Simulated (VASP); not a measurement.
Write the native input for VASP 6.6.1 that does the following.

| Item | Value |
| --- | --- |
| Task | single point |
| Functional | PBE |
| Potentials or basis | VASP PAW PBE potentials, release 64 (Na_pv, Cl) |
| Cutoff | 500 eV |
| k mesh | 8 × 8 × 8 |
| Occupations | gaussian, width 0.01 eV |
| Spin | no spin polarisation |
| Dipole correction | no |
| Further INCAR settings | ALGO = Normal; EDIFF = 1e-06; NBANDS = 14 |

The structure of NaCl lies in POSCAR:

```
NaCl
1.0
    0.0000000000      2.8470933503      2.8470933503
    2.8470933503      0.0000000000      2.8470933503
    2.8470933503      2.8470933503      0.0000000000
Na Cl
1 1
Direct
    0.0000000000      0.0000000000      0.0000000000
    0.5000000000      0.5000000000      0.5000000000
```

These files were run (other wordings do the same):

INCAR

```
PREC = Accurate ; ENCUT = 500
EDIFF = 1E-6 ; ISMEAR = 0
SIGMA = 0.01 ; LREAL = False
LASPH = True ; NELM = 120
ALGO = Normal ; ISIF = 2
LWAVE = False ; LCHARG = True
GGA = PE ; LELF = True
LVHAR = True ; NBANDS = 14
GGA_COMPAT = False
```

KPOINTS

```
Automatic mesh
0
Gamma
  8 8 8
```

Potentials or basis: VASP PAW PBE potentials, release 64 (Na_pv, Cl).

Launch:

```bash
$ cat potpaw_PBE.64/Na_pv/POTCAR potpaw_PBE.64/Cl/POTCAR > POTCAR
$ mpirun -np 1 vasp_std > vasp.out
```

It gave:

- Pressure: 0.0 GPa
- Band gap on the k mesh: 5.00 eV

It took 22 s on 1 thread of Intel Xeon 8481C, on a shared host, peak memory 0.16 GiB.
